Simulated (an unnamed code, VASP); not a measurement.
One calculation of C, two programs

```
C
1.0
     0.00000    2.12700    3.34800
     1.22800    0.00000    3.34800
     1.22800    2.12700    0.00000
C
2
Direct
  0.16667 0.83333 0.16667
  0.83333 0.16667 0.83333
```

Alike in both runs: task relaxation of cell and atoms; functional PBE; k mesh 14 × 14 × 14; occupations gaussian, width 0.02 eV; no spin polarisation.

|  | VASP | unnamed code |
| --- | --- | --- |
| version | VASP 6.6.1 | unnamed code |
| potentials or method | VASP PAW PBE potentials, release 64 (C), cutoff 600 eV | scalar-relativistic, plane waves, PAW |
| valence electrons in the cell | 8 | 8 |

|  | VASP | unnamed code | unnamed code less VASP |
| --- | --- | --- | --- |
| gap on the k mesh at the Fermi level, each at its own relaxed structure (eV) | 0.89 | 1.03 | +0.144 |
| relaxed volume (Å³/atom) | 10.44 | 11.31 | +0.870 |
| relaxed cell length with the largest relative difference (Å) | 4.149 | 4.467 | +0.3183 |

One of these differences is far larger than is usual between the two programs; its cause wasn't traced.

Noted on VASP's run: the volume moved by over 15 %.

Run times:

- unnamed code: 66 s of wall time on 4 threads of an Arm Neoverse N1, started by `dft run input.yaml --threads 4 --pin off --max-ram 12288MiB --backend cpu --events-out ev --progress --plain --runs-dir out`.

Each time is that of a single run on a host shared with other jobs, which can slow it. The unnamed code's time covers its whole relaxation, of 22 steps. The unnamed code was a development build. These times show the scale of the cost.
